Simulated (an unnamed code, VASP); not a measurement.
## MnO in VASP and in the unnamed code

```
CELL_PARAMETERS angstrom
-2.11504 -2.11504 4.36557
-4.36557 -2.11504 2.11504
-2.11504 -4.36557 2.11504
ATOMIC_POSITIONS crystal
Mn 0.00000 0.00000 0.00000
Mn 0.50000 0.50000 0.50000
O 0.25000 0.25000 0.25000
O 0.75000 0.75000 0.75000
```

Alike in both runs: functional PBE; k mesh 8 × 8 × 8; occupations gaussian, width 0.05 eV; collinear spin.

The unnamed code relaxed the structure, and its values are those at the end. VASP's run is a single point on that final structure, the one shown.

|  | VASP | unnamed code |
| --- | --- | --- |
| version | VASP 6.6.1 | unnamed code |
| potentials or method | VASP PAW PBE potentials, release 64 (Mn_pv, O) | scalar-relativistic, plane waves, PAW |
| plane-wave cutoff (eV) | 600 | 420 |
| valence electrons in the cell | 38 | 42 |

The unnamed code gave:

```
gap on the k mesh at the Fermi level (eV)                     : 0.85
least direct gap on the mesh (eV)                             : 1.41
pressure (GPa)                                                : 0.0
net moment per atom (μB)                                      : 0.00
size of the moment on the site where the two differ most (μB) : 4.04
```

Q: What did VASP give for the same quantities?

A: gap on the k mesh at the Fermi level (eV): 0.88; least direct gap on the mesh (eV): 1.42; pressure (GPa): 0.1; net moment per atom (μB): 0.00; size of the moment on the site where the two differ most (μB): 4.32.

Site moments also hang on the region over which each program counts them. The functional is the same, so the differences come from potentials, cutoffs and numerics. VASP's potentials hold 38 valence electrons a cell and the unnamed code's 42, so a difference there can come from the potentials and not from the codes.

Run times:

|  | VASP | unnamed code |
| --- | --- | --- |
| wall time | not given | 60 s |
| run on | 1 core | 2 threads |
| processor | virtual AMD Turin | Intel Xeon at 2.5 GHz (Skylake/Cascade Lake) |
| launch command | `mpirun -np 1 vasp_std > vasp.out` | `dft run input.yaml --threads 2 --pin off --max-ram 5120MiB --backend cpu --events-out ev --progress --plain --runs-dir out` |

Each run was timed once on a host shared with other jobs, which can slow it. The unnamed code's time covers its whole relaxation, of 7 steps. The unnamed code was a development build.
